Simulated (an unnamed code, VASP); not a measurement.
**MgCd3S4 in VASP and in the unnamed code**

```
CELL_PARAMETERS angstrom
3.85644 0.00000 0.00000
0.00000 3.85644 0.00000
0.00000 0.00000 10.84616
ATOMIC_POSITIONS crystal
Mg 0.00000 0.00000 0.00000
Cd 0.50000 0.50000 0.24784
Cd 0.00000 0.00000 0.50000
Cd 0.50000 0.50000 0.75216
S 0.00000 0.00000 0.24394
S 0.50000 0.50000 0.50000
S 0.00000 0.00000 0.75606
S 0.50000 0.50000 0.00000
```

Alike in both runs: functional PBE; k mesh 4 × 4 × 2; occupations gaussian, width 0.1 eV; no spin polarisation.

The unnamed code relaxed the structure, and its values are those at the end. VASP's run is a single point on that final structure, the one shown.

```csv
,VASP,unnamed code
version,VASP 6.6.1,unnamed code
potentials or method,"VASP PAW PBE potentials, release 64 (Mg, Cd, S)","scalar-relativistic, plane waves, PAW"
plane-wave cutoff (eV),520,420
valence electrons in the cell,62,94
```

VASP gave:

| Quantity | Value |
| --- | --- |
| gap on the k mesh at the Fermi level (eV) | 0.23 |
| least direct gap on the mesh (eV) | 1.10 |
| pressure (GPa) | 0.2 |
| rms of the force components (eV/Å) | 0.007 |

Task: Estimate the unnamed code's values.

Result: gap on the k mesh at the Fermi level (eV): 0.23; least direct gap on the mesh (eV): 1.12; pressure (GPa): 0.0; rms of the force components (eV/Å): 0.004.

VASP's potentials hold 62 valence electrons a cell and the unnamed code's 94, so a difference there can come from the potentials and not from the codes.

How long it took:

- unnamed code: 66 s of wall time on 1 thread of an AMD EPYC (Zen 3), started by `dft run input.yaml --threads 1 --pin off --max-ram 2560MiB --backend cpu --events-out ev --progress --plain --runs-dir out`.

Each time is that of a single run on a host shared with other jobs, which can slow it. The unnamed code's time covers its whole relaxation, of 5 steps. The unnamed code was a development build. These times show the scale of the cost.
